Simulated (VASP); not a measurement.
# Ba3Ta in VASP: a series of runs

The runs below take Ba3Ta through single point, relaxation of cell and atoms, with PBE.

Everything below comes from runs of VASP 6.6.1. Logs are shortened: lines on timing, memory, paths and dates and some standing lists are left out, and cuts for length are marked.

### Step 1. The cell of the first run

The structure is tetragonal, space group P4/mmm (No. 123). The conventional cell has a = 5.003 Å, b = 5.003 Å, c = 4.952 Å, α = 90.00°, β = 90.00°, γ = 90.00°. Within 4.6 Å of Ba (site symmetry mmm) lie 8 Ba at 3.52 to 3.54 Å and 4 Ta at 3.52 Å. Within 4.6 Å of Ba (site symmetry 4/mmm) lie 8 Ba at 3.52 Å and 4 Ta at 3.54 Å. Within 4.6 Å of Ta (site symmetry 4/mmm) lie 12 Ba at 3.52 to 3.54 Å.

### Step 2. Single point, PBE

Contents of INCAR:

```
ALGO = Fast
EDIFF = 1E-6
ENCUT = 520
GGA = PE
ISIF = 2
ISMEAR = 0
LASPH = T
LCHARG = F
LREAL = F
LWAVE = F
NBANDS = 28
NELM = 80
PREC = Accurate
SIGMA = 0.1
```

Contents of KPOINTS:

```
k-points
0
Gamma
  4 4 4
```

Contents of POSCAR:

```
Ba3Ta
1.0
    5.0032116442      0.0000000000      0.0000000000
    0.0000000000      5.0032116442      0.0000000000
    0.0000000000      0.0000000000      4.9517856116
Ba Ta
3 1
Direct
    0.0000000000      0.5000000000      0.5000000000
    0.5000000000      0.0000000000      0.5000000000
    0.5000000000      0.5000000000      0.0000000000
    0.0000000000      0.0000000000      0.0000000000
```

Potentials or basis: VASP PAW PBE potentials, release 64 (Ba_sv, Ta_pv).

The run is started by

```console
cat potpaw_PBE.64/Ba_sv/POTCAR potpaw_PBE.64/Ta_pv/POTCAR > POTCAR
mpirun -np 1 vasp_std > vasp.out
```

OUTCAR:

```text
EDIFF = 1E-6
   ENCUT = 520
   GGA = PE
   ISIF = 2
   ISMEAR = 0
   LASPH = T
   LREAL = F
   NELM = 80
   PREC = Accurate

 ion  position               nearest neighbor table
   1  0.000  0.500  0.500-   3 3.52   4 3.52   3 3.52   4 3.52   4 3.52   4 3.52   3 3.52   3 3.52
                             2 3.54   2 3.54   2 3.54   2 3.54
   2  0.500  0.000  0.500-   3 3.52   4 3.52   3 3.52   4 3.52   3 3.52   3 3.52   4 3.52   4 3.52
                             1 3.54   1 3.54   1 3.54   1 3.54
   3  0.500  0.500  0.000-   1 3.52   2 3.52   1 3.52   2 3.52   2 3.52   2 3.52   1 3.52   1 3.52
                             4 3.54   4 3.54   4 3.54   4 3.54
   4  0.000  0.000  0.000-   1 3.52   2 3.52   1 3.52   2 3.52   1 3.52   1 3.52   2 3.52   2 3.52
                             3 3.54   3 3.54   3 3.54   3 3.54

  LATTYP: Found a simple tetragonal cell.
 ALAT       =     5.0032116442
 C/A-ratio  =     0.9897213957

  Lattice vectors:

 A1 = (   5.0032116442,   0.0000000000,   0.0000000000)
 A2 = (   0.0000000000,   5.0032116442,   0.0000000000)
 A3 = (   0.0000000000,   0.0000000000,   4.9517856116)

Analysis of symmetry for initial positions (statically):
=====================================================================
 Subroutine PRICEL returns:
 Original cell was already a primitive cell.

 Routine SETGRP: Setting up the symmetry group for a
 simple tetragonal supercell.

 Subroutine GETGRP returns: Found 16 space group operations
 (whereof 16 operations were pure point group operations)
 out of a pool of 16 trial point group operations.

The static configuration has the point symmetry D_4h.

Analysis of symmetry for dynamics (positions and initial velocities):
=====================================================================
 Subroutine PRICEL returns:
 Original cell was already a primitive cell.

 Routine SETGRP: Setting up the symmetry group for a
 simple tetragonal supercell.

 Subroutine GETGRP returns: Found 16 space group operations
 (whereof 16 operations were pure point group operations)
 out of a pool of 16 trial point group operations.

The dynamic configuration has the point symmetry D_4h.

 Subroutine INISYM returns: Found 16 space group operations
 (whereof 16 operations are pure point group operations),
 and found     1 'primitive' translations

----------------------------------------------------------------------------------------

                                     Primitive cell

  volume of cell :     123.9537

  direct lattice vectors                    reciprocal lattice vectors
     5.003211644  0.000000000  0.000000000     0.199871617  0.000000000  0.000000000
     0.000000000  5.003211644  0.000000000     0.000000000  0.199871617  0.000000000
     0.000000000  0.000000000  4.951785612     0.000000000  0.000000000  0.201947354

  length of vectors
     5.003211644  5.003211644  4.951785612     0.199871617  0.199871617  0.201947354

  position of ions in fractional coordinates (direct lattice)
     0.000000000  0.500000000  0.500000000
     0.500000000  0.000000000  0.500000000
     0.500000000  0.500000000  0.000000000
     0.000000000  0.000000000  0.000000000

  ion indices of the primitive-cell ions
   primitive index   ion index
                 1           1
                 2           2
                 3           3
                 4           4

----------------------------------------------------------------------------------------

 KPOINTS: k-points

Automatic generation of k-mesh.
 Grid dimensions read from file:
 generate k-points for:    4    4    4

 Generating k-lattice:

  Cartesian coordinates                     Fractional coordinates (reciprocal lattice)
     0.049967904  0.000000000  0.000000000     0.250000000  0.000000000  0.000000000
     0.000000000  0.049967904  0.000000000     0.000000000  0.250000000  0.000000000
     0.000000000  0.000000000  0.050486838     0.000000000  0.000000000  0.250000000

  Length of vectors
     0.049967904  0.049967904  0.050486838

  Shift w.r.t. Gamma in fractional coordinates (k-lattice)
     0.000000000  0.000000000  0.000000000

 Subroutine IBZKPT returns following result:
 ===========================================

 Found     18 irreducible k-points:

 Following reciprocal coordinates:
            Coordinates               Weight
  0.000000  0.000000  0.000000      1.000000
  0.250000  0.000000  0.000000      4.000000
  0.500000  0.000000  0.000000      2.000000
  0.250000  0.250000  0.000000      4.000000
  0.500000  0.250000  0.000000      4.000000
  0.500000  0.500000  0.000000      1.000000
[... 10 lines left out ...]
  0.500000  0.250000  0.500000      4.000000
  0.500000  0.500000  0.500000      1.000000
   k-points           NKPTS =     18   k-points in BZ     NKDIM =     18   number of bands    NBANDS=     28
   number of dos      NEDOS =    301   number of ions     NIONS =      4
   total plane-waves  NPLWV =  64000
   dimension x,y,z NGX =    40 NGY =   40 NGZ =   40
   dimension x,y,z NGXF=    80 NGYF=   80 NGZF=   80
   ions per type =               3   1
   NGX,Y,Z   is equivalent  to a cutoff of  13.29, 13.29, 13.43 a.u.
   NGXF,Y,Z  is equivalent  to a cutoff of  26.58, 26.58, 26.86 a.u.
 SYSTEM =  unknown system
   PREC   = accura    normal or accurate (medium, high low for compatibility)
   ISTART =      0    job   : 0-new  1-cont  2-samecut
   ICHARG =      2    charge: 1-file 2-atom 10-const
   ISPIN  =      1    spin polarized calculation?
   LNONCOLLINEAR =      F non collinear calculations
   LSORBIT =      F    spin-orbit coupling
   LASPH  =      T    aspherical Exc in radial PAW
   ENCUT  =  520.0 eV  38.22 Ry    6.18 a.u.   9.30  9.30  9.21*2*pi/ulx,y,z
   NELM   =     80;   NELMIN=  2; NELMDL= -5     # of ELM steps
   EDIFF  = 0.1E-05   stopping-criterion for ELM
   LREAL  =      F    real-space projection
   EDIFFG = 0.1E-04   stopping-criterion for IOM
   NSW    =      0    number of steps for IOM
   IBRION =     -1    ionic relax: 0-MD 1-quasi-New 2-CG
   NFREE  =      0    steps in history (QN), initial steepest desc. (CG)
   ISIF   =      2    stress and relaxation
   ISYM   =      2    0-nonsym 1-usesym 2-fastsym
   POTIM  = 0.5000    time-step for ionic-motion
   TEBEG  =    0.0;   TEEND  =   0.0 temperature during run
   PSTRESS=    0.0 pullay stress
   NELECT =      41.0000    total number of electrons
   NUPDOWN=      -1.0000    fix difference up-down
   EMIN   =  10.00;   EMAX   =-10.00  energy-range for DOS
   EFERMI =   0.00;   METHOD = LEGACY
   ISMEAR =     0;   SIGMA  =   0.10  broadening in eV -4-tet -1-fermi 0-gaus
   EFERMI_NEDOS =   21; number of points for ismear=-14 and -15
   IALGO  =     68    algorithm
   IMIX   =      4    mixing-type and parameters
     AMIX     =   0.40;   BMIX     =  1.00
     AMIX_MAG =   1.60;   BMIX_MAG =  1.00
  volume/ion in A,a.u.               =      30.99       209.12
  Fermi-wavevector in a.u.,A,eV,Ry     =   1.132182  2.139514 17.440439  1.281836
  Thomas-Fermi vector in A             =   2.268883
   LORBIT       =      0    0 simple, 1 ext, 2 COOP (PROOUT), +10 PAW based schemes
   GGA     = PE    functional components
   LHFCALC =     F    Hartree Fock is set to
   AEXX    =    0.0000 exact exchange contribution
   IVDW    =     0    specifies the selected vdW correction
   LEPSILON=     F    determine dielectric tensor
   LRPA    =     F    only Hartree local field effects (RPA)
 non-spin polarized calculation
 RMM-DIIS sequential band-by-band and
 Gauss-broadening in eV      SIGMA  =   0.10
  energy-cutoff  :      520.00
  volume of cell :      123.95
 maximum number of plane-waves:      3378
 NGX is ok and might be reduce to    40

 number of electron      41.0000000 magnetization

 Free energy of the ion-electron system (eV)
  ---------------------------------------------------
  ext. energy  EPLUGINS =         0.00000000
  ---------------------------------------------------
  free energy    TOTEN  =       -12.61098807 eV

  energy without entropy =      -12.56626727  energy(sigma->0) =      -12.58862767

 E-fermi :   4.2582     XC(G=0): -10.0512

 val. band max:        4.2493563221   @ k =   0.5000   0.2500   0.0000
 cond. band min:       4.2598129867   @ k =   0.2500   0.2500   0.2500
 fundamental gap:      0.0104566646
 Fermi energy:         4.2582103838

 k-point     1 :       0.0000    0.0000    0.0000
  band No.  band energies     occupation
      1     -30.3493      2.00000
      2     -30.3458      2.00000
      3     -30.3458      2.00000
      4     -24.0082      2.00000
      5     -23.3758      2.00000
      6     -23.3728      2.00000
[... 20 lines left out ...]
     27       8.4449      0.00000
     28       8.5067      0.00000

 k-point     2 :       0.2500    0.0000    0.0000
  band No.  band energies     occupation
      1     -30.3492      2.00000
      2     -30.3470      2.00000
      3     -30.3457      2.00000
      4     -23.9314      2.00000
      5     -23.4559      2.00000
      6     -23.3729      2.00000
[... 20 lines left out ...]
     27       7.2543      0.00000
     28       7.2960      0.00000

 k-point     3 :       0.5000    0.0000    0.0000
  band No.  band energies     occupation
      1     -30.3491      2.00000
      2     -30.3482      2.00000
      3     -30.3456      2.00000
      4     -23.8079      2.00000
      5     -23.5851      2.00000
      6     -23.3708      2.00000
[... 20 lines left out ...]
     27       7.2800      0.00000
     28       7.8005      0.00000

 k-point     4 :       0.2500    0.2500    0.0000
  band No.  band energies     occupation
      1     -30.3491      2.00000
      2     -30.3469      2.00000
      3     -30.3467      2.00000
      4     -23.8621      2.00000
      5     -23.4763      2.00000
      6     -23.4228      2.00000
[... 392 lines left out ...]
     27       6.4969      0.00000
     28       6.6077      0.00000

 k-point    17 :       0.5000    0.2500    0.5000
  band No.  band energies     occupation
      1     -30.3510      2.00000
      2     -30.3472      2.00000
      3     -30.3461      2.00000
      4     -23.6003      2.00000
      5     -23.5768      2.00000
      6     -23.5736      2.00000
[... 20 lines left out ...]
     27       6.3212      0.00000
     28       6.9080      0.00000

 k-point    18 :       0.5000    0.5000    0.5000
  band No.  band energies     occupation
      1     -30.3507      2.00000
      2     -30.3469      2.00000
      3     -30.3469      2.00000
      4     -23.5987      2.00000
      5     -23.5722      2.00000
      6     -23.5722      2.00000
[... 20 lines left out ...]
     27       6.7690      0.00000
     28       7.1412      0.00000

------------------------ aborting loop because EDIFF is reached ----------------------------------------

  FORCE on cell =-STRESS in cart. coord.  units (eV):
  Direction    XX          YY          ZZ          XY          YZ          ZX
  --------------------------------------------------------------------------------------
  -------------------------------------------------------------------------------------
  Total        5.7524815      5.7524815      5.7543682      0.0000000     -0.0000000     -0.0000000
  in kB       74.3543238     74.3543238     74.3787109      0.0000000     -0.0000000     -0.0000000
  external PRESSURE =      74.3624529 kB  Pullay stress =       0.0000000 kB

 VOLUME and BASIS-vectors are now :
 -----------------------------------------------------------------------------
  energy-cutoff  :      520.00
  volume of cell :      123.95
      direct lattice vectors                 reciprocal lattice vectors
     5.003211644  0.000000000  0.000000000     0.199871617  0.000000000  0.000000000
     0.000000000  5.003211644  0.000000000     0.000000000  0.199871617  0.000000000
     0.000000000  0.000000000  4.951785612     0.000000000  0.000000000  0.201947354

 POSITION                                       TOTAL-FORCE (eV/Angst)
 -----------------------------------------------------------------------------------
      0.00000      2.50161      2.47589         0.000000      0.000000      0.000000
      2.50161      0.00000      2.47589         0.000000      0.000000      0.000000
      2.50161      2.50161      0.00000         0.000000      0.000000      0.000000
      0.00000      0.00000      0.00000         0.000000      0.000000      0.000000
 -----------------------------------------------------------------------------------
    total drift:                                0.000000     -0.000000     -0.000000

  FREE ENERGIE OF THE ION-ELECTRON SYSTEM (eV)
  ---------------------------------------------------
  free  energy   TOTEN  =       -12.6109880740 eV

  energy  without entropy=      -12.5662672671  energy(sigma->0) =      -12.58862767
```

It took 42 s on 1 thread of Intel Xeon 6975P-C (Granite Rapids), shared host; peak memory 0.26 GiB.

What came out:

| Quantity | Value |
| --- | --- |
| Free energy | -12.6110 eV |
| Pressure | 7.4 GPa |
| Band gap on the k mesh | zero (an odd number of electrons rules out a gap without spin polarisation) |

Levels at points of the mesh, in eV from the Fermi level:
```tsv
k point	band 17	band 18	band 19	band 20	band 21	band 22	band 23	band 24
(0.00, 0.00, 0.00)	-2.28	-2.00	-1.99	-1.55	-1.52	-1.52	1.61	1.61
(0.50, 0.00, 0.00)	-1.39	-0.74	-0.64	-0.49	0.18	0.45	0.45	0.48
(0.50, 0.50, 0.00)	-0.38	-0.09	0.04	0.33	0.33	0.43	0.43	0.90
(0.00, 0.00, 0.50)	-1.36	-0.74	-0.58	-0.42	0.19	0.49	0.49	0.49
(0.50, 0.00, 0.50)	-0.37	-0.17	0.06	0.36	0.37	0.39	0.41	0.90
(0.50, 0.50, 0.50)	-1.38	-1.38	-1.38	0.38	0.45	1.21	1.21	1.32
```

Caveat: the cell stands under pressure; spin-orbit coupling is left out, which moves the levels of the heavy elements.

### Step 3. Single point, PBE

This run uses another cell than the first one, of 39.28 Å³/atom.

Contents of INCAR:

```
ALGO = Normal ; EDIFF = 1E-6
ENCUT = 520 ; GGA = PE
ISIF = 2 ; ISMEAR = 0
LASPH = T ; LCHARG = F
LREAL = F ; LWAVE = F
NBANDS = 28 ; NELM = 60
PREC = Accurate ; SIGMA = 0.1
```

KPOINTS is that of step 2.

Contents of POSCAR:

```
Ba3Ta
1.0
    5.4060963112      0.0000000000      0.0000000000
    0.0000000000      5.4060963112      0.0000000000
    0.0000000000      0.0000000000      5.3766500411
Ba Ta
3 1
Direct
    0.0000000000      0.5000000000      0.5000000000
    0.5000000000      0.0000000000      0.5000000000
    0.5000000000      0.5000000000      0.0000000000
    0.0000000000      0.0000000000      0.0000000000
```

Potentials or basis: VASP PAW PBE potentials, release 64 (Ba_sv, Ta_pv).

The run is started by

```console
cat potpaw_PBE.64/Ba_sv/POTCAR potpaw_PBE.64/Ta_pv/POTCAR > POTCAR
mpirun -np 1 vasp_std > vasp.out
```

Wall time 32 s (1 thread of Intel Xeon 6975P-C (Granite Rapids), shared host); peak memory 0.27 GiB.

It converged, with:

```yaml
Free_energy: -13.3076 eV
Pressure: 0.5 GPa
Band_gap_on_the_k_mesh: zero (an odd number of electrons rules out a gap without spin polarisation)
```

Levels at points of the mesh, in eV from the Fermi level:
```
           k point  band 16  band 17  band 18  band 19  band 20  band 21  band 22  band 23  band 24  band 25
(0.00, 0.00, 0.00)    -3.84    -1.77    -1.35    -1.35    -0.90    -0.88    -0.88     1.58     1.58     1.61
(0.50, 0.00, 0.00)    -2.52    -1.27    -0.45    -0.43    -0.34     0.32     0.33     0.42     0.62     0.71
(0.50, 0.50, 0.00)    -2.13    -0.27    -0.16    -0.16     0.09     0.20     0.28     0.28     0.77     0.97
(0.00, 0.00, 0.50)    -2.50    -1.27    -0.43    -0.40    -0.34     0.33     0.33     0.43     0.63     0.72
(0.50, 0.00, 0.50)    -2.13    -0.27    -0.14    -0.14     0.09     0.16     0.27     0.27     0.78     0.99
(0.50, 0.50, 0.50)    -3.05    -1.10    -1.10    -1.10     0.46     0.49     1.23     1.23     1.27     1.83
```

Caveat: spin-orbit coupling is left out, which moves the levels of the heavy elements.

### Step 4. Single point, PBE

This run uses another cell than the first one, of 39.34 Å³/atom.

Contents of INCAR:

```
  PREC = Accurate
  ENCUT = 520
  EDIFF = 1E-6
  ISMEAR = 0
  SIGMA = 0.1
  LREAL = F
  LASPH = T
  NELM = 60
  ALGO = Fast
  ISIF = 2
  LWAVE = F
  LCHARG = F
  GGA = PE
  NBANDS = 28
```

Contents of KPOINTS:

```
Automatic mesh
0
Gamma
  10 10 10
```

Contents of POSCAR:

```
Ba3Ta
1.0
    5.3989984943      0.0000000000      0.0000000000
    0.0000000000      5.3989984943      0.0000000000
    0.0000000000      0.0000000000      5.3989984943
Ba Ta
3 1
Direct
    0.0000000000      0.5000000000      0.5000000000
    0.5000000000      0.0000000000      0.5000000000
    0.5000000000      0.5000000000      0.0000000000
    0.0000000000      0.0000000000      0.0000000000
```

The run is started by

```console
cat potpaw_PBE.64/Ba_sv/POTCAR potpaw_PBE.64/Ta_pv/POTCAR > POTCAR
mpirun -np 1 vasp_std > vasp.out
```

It took 2 min on 1 thread of Intel Xeon 6975P-C (Granite Rapids), shared host; peak memory 0.39 GiB.

Results (log left out):

| Property | Result |
| --- | --- |
| Free energy | -13.3215 eV |
| Pressure | 0.5 GPa |
| Band gap on the k mesh | zero (an odd number of electrons rules out a gap without spin polarisation) |

Levels at points of the mesh, in eV from the Fermi level:
| k point | band 17 | band 18 | band 19 | band 20 | band 21 | band 22 | band 23 | band 24 |
| --- | --- | --- | --- | --- | --- | --- | --- | --- |
| (0.00, 0.00, 0.00) | -1.81 | -1.36 | -1.36 | -0.91 | -0.91 | -0.91 | 1.56 | 1.56 |
| (0.50, 0.00, 0.00) | -1.30 | -0.46 | -0.46 | -0.35 | 0.31 | 0.31 | 0.41 | 0.59 |
| (0.50, 0.50, 0.00) | -0.29 | -0.17 | -0.17 | 0.08 | 0.16 | 0.26 | 0.26 | 0.76 |
| (0.50, 0.50, 0.50) | -1.13 | -1.13 | -1.13 | 0.46 | 0.46 | 1.21 | 1.21 | 1.21 |

Caveat: spin-orbit coupling is left out, which moves the levels of the heavy elements.

[end of part 1 of 2]

The gap in the log of VASP goes by the Fermi energy; the results here count the filled bands.